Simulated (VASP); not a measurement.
Write the native input for VASP 6.6.1 that does the following.

| Item | Value |
| --- | --- |
| Task | single point |
| Functional | PBE |
| Potentials or basis | VASP PAW PBE potentials, release 64 (Hf_pv, Ti_sv, Ge_d) |
| Cutoff | 500 eV |
| k mesh | 4 × 4 × 4 |
| Occupations | gaussian, width 0.2 eV |
| Spin | no spin polarisation |
| Dipole correction | no |
| Further INCAR settings | ALGO = Normal; EDIFF = 1e-06; NBANDS = 47 |

The structure of HfTi2Ge3 lies in POSCAR:

```
HfTi2Ge3
1.0
    2.5156570367     -7.5605061968      0.0000000000
    2.5156570367      7.5605061968      0.0000000000
    0.0000000000      0.0000000000      2.9828463553
Hf Ti Ge
1 2 3
Direct
    0.0000000000      0.0000000000      0.5000000000
    0.6661609095      0.3338390905      0.0000000000
    0.3338390905      0.6661609095      0.0000000000
    0.1641322770      0.8358677230      0.0000000000
    0.8358677230      0.1641322770      0.0000000000
    0.5000000000      0.5000000000      0.0000000000
```

The input as run:

INCAR

```
SYSTEM = HfTi2Ge3
  ALGO = Normal
  EDIFF = 1E-6
  ENCUT = 500
  GGA = PE
  GGA_COMPAT = .False.
  ISIF = 2
  ISMEAR = 0
  LASPH = .True.
  LCHARG = .True.
  LELF = .True.
  LREAL = .False.
  LVHAR = .True.
  LWAVE = .False.
  NBANDS = 47
  NELM = 120
  PREC = Accurate
  SIGMA = 0.2
```

KPOINTS

```
k-points
0
Gamma
  4 4 4
  0 0 0
```

Potentials or basis: VASP PAW PBE potentials, release 64 (Hf_pv, Ti_sv, Ge_d).

Command:

```sh
$ cat potpaw_PBE.64/Hf_pv/POTCAR potpaw_PBE.64/Ti_sv/POTCAR potpaw_PBE.64/Ge_d/POTCAR > POTCAR
$ mpirun -np 1 vasp_std > vasp.out
```

Results of the run:

```
Pressure               : -0.2 GPa
Largest force          : 0.007 eV/Å
Band gap on the k mesh : zero (band 38 reaches 7.61 eV, above the bottom of band 39 at 6.40 eV)
```

Caveat: the k points lie up to 0.53 Å⁻¹ apart; spin-orbit coupling is left out, which moves the levels of the heavy elements.

It took 64 s on 1 thread of Intel(R) Xeon(R) 6975P-C (Granite Rapids) (shared host), peak memory 0.33 GiB.
